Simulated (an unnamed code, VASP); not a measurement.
NbP: VASP beside the unnamed code

```
Nb P
1.0
    -1.63844    1.63844    5.60571
     1.63844   -1.63844    5.60571
     1.63844    1.63844   -5.60571
Nb P
2 2
Direct
  0.74997 0.74997 0.00000
  0.49997 0.99997 0.50000
  0.33266 0.33266 0.00000
  0.08266 0.58266 0.50000
```

Alike in both runs: task single point; functional PBE; k mesh 8 × 8 × 8; occupations fermi-dirac, width 0.02 eV; no spin polarisation.

```csv
,VASP,unnamed code
version,VASP 6.6.1,unnamed code
potentials or method,"VASP PAW PBE potentials, release 64 (Nb_sv, P)","plane waves, PAW"
plane-wave cutoff (eV),520,420
valence electrons in the cell,36,36
```

```tsv
	VASP	unnamed code	unnamed code less VASP
pressure (GPa)	13.0	13.5	+0.48
traceless stress, the component that is largest in VASP (GPa)	-1.37	-1.40	-0.030
rms of the force components (eV/Å)	0.020	0.021	+0.0010
```

Atom by atom the forces differ by 0.001 eV/Å (rms over components).

Time and hardware:

|  | VASP | unnamed code |
| --- | --- | --- |
| wall time | not given | 7.5 s |
| run on | 1 core | 2 threads |
| processor | Intel Xeon 8259CL | Intel Xeon at 2.5 GHz (Skylake/Cascade Lake) |
| launch command | `mpirun -np 1 vasp_std > vasp.out` | `dft run input.yaml --threads 2 --pin off --max-ram 3686MiB --backend cpu --events-out ev --progress --plain --runs-dir out` |

Each time is that of a single run on a host shared with other jobs, which can slow it. A run may also have computed things that aren't shown. The unnamed code was a development build. These times show the scale of the cost.
